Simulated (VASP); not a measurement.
**ZnSe: relaxation of the atoms with LDA**

ZnSe:

```
CELL_PARAMETERS angstrom
-0.02435 2.78716 2.81151
2.78716 -0.02435 2.81151
2.76281 2.76281 0.00000
ATOMIC_POSITIONS crystal
Zn 0.99851 0.99851 0.00149
Se 0.25149 0.25149 0.24851
```

This cell differs from its parent crystal: strained cell.

```
Program                : VASP 6.6.1
Task                   : relaxation of the atoms
Functional             : LDA
Potentials or basis    : VASP PAW LDA potentials, release 64 (Zn, Se)
Cutoff                 : 450 eV
k mesh                 : 8 × 8 × 8
Occupations            : gaussian, width 0.02 eV
Spin                   : no spin polarisation
Dipole correction      : no
Further INCAR settings : ALGO = Normal; EDIFF = 1e-07; IBRION = 2; EDIFFG = -0.002; NSW = 60
```

| Quantity | Value |
| --- | --- |
| Energy gained by relaxing | 0.0 meV/atom |
| Ionic steps | 2 |
| Pressure after relaxing | -0.6 GPa |
| Band gap on the k mesh | 1.17 eV |

Stress tensor (GPa, compression positive):
```
-0.48  0.75  0.00
 0.75 -0.48  0.00
 0.00  0.00 -0.82
```

Final structure:
```yaml
crystal:
  lattice:
    - [-0.02435, 2.78716, 2.81151]
    - [2.78716, -0.02435, 2.81151]
    - [2.76281, 2.76281, 0.00000]
  atoms:
    - { symbol: Zn, position: [0.99848, 0.99848, 0.00152] }
    - { symbol: Se, position: [0.25152, 0.25152, 0.24848] }
```

Levels at points of the mesh, in eV from the valence-band top:
```csv
k point,band 6,band 7,band 8,band 9,band 10,band 11,band 12,band 13
"(0.00, 0.00, 0.00)",-6.50,-0.11,-0.09,0.00,1.17,5.51,5.63,5.73
"(0.50, 0.00, 0.00)",-6.34,-5.65,-1.03,-0.91,2.44,6.21,6.32,8.40
"(0.50, 0.50, 0.00)",-6.32,-5.11,-2.48,-2.29,2.65,3.34,10.71,11.31
"(0.00, 0.00, 0.50)",-6.32,-5.61,-1.04,-1.03,2.31,6.14,6.18,8.38
"(0.50, 0.00, 0.50)",-6.30,-5.06,-2.45,-2.43,2.63,3.22,10.74,11.24
```

It took 85 s on 1 thread of Oxide Virtual Turin-like Processor, on a shared host, peak memory 0.14 GiB.

Caveat: the cell differs from its parent crystal (strained cell).
